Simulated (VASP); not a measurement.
# AgO: single point with PBE

AgO:

```
Ag O
1.0
     2.69771    0.00000    0.00000
     0.00000    2.69771    0.00000
     0.00000    0.00000    2.69651
Ag O
1 1
Cartesian
  0.0000 0.0000 0.0000
  1.3489 1.3489 1.3483
```

| Item | Value |
| --- | --- |
| Program | VASP 6.6.1 |
| Task | single point |
| Functional | PBE |
| Potentials or basis | VASP PAW PBE potentials, release 64 (Ag, O) |
| Cutoff | 600 eV |
| k mesh | 9 × 9 × 7 |
| Occupations | fermi-dirac, width 0.05 eV |
| Spin | no spin polarisation |

```json
{"Pressure": "44.3 GPa", "Band gap on the k mesh": "zero (an odd number of electrons rules out a gap without spin polarisation)"}
```

Levels at points of the mesh, in eV from the Fermi level:
| k point | band 6 | band 7 | band 8 | band 9 | band 10 | band 11 | band 12 | band 13 |
| --- | --- | --- | --- | --- | --- | --- | --- | --- |
| (0.00, 0.00, 0.00) | -2.55 | -2.20 | -2.20 | -2.20 | 0.85 | 17.55 | 17.56 | 20.46 |

It took 11 s on 1 thread of Intel(R) Xeon(R) Processor (Emerald Rapids) (shared host), peak memory 0.16 GiB.

Caveat: the cell stands under pressure; an odd number of electrons without spin polarisation forces a metal; a magnetic or distorted state may lie lower.
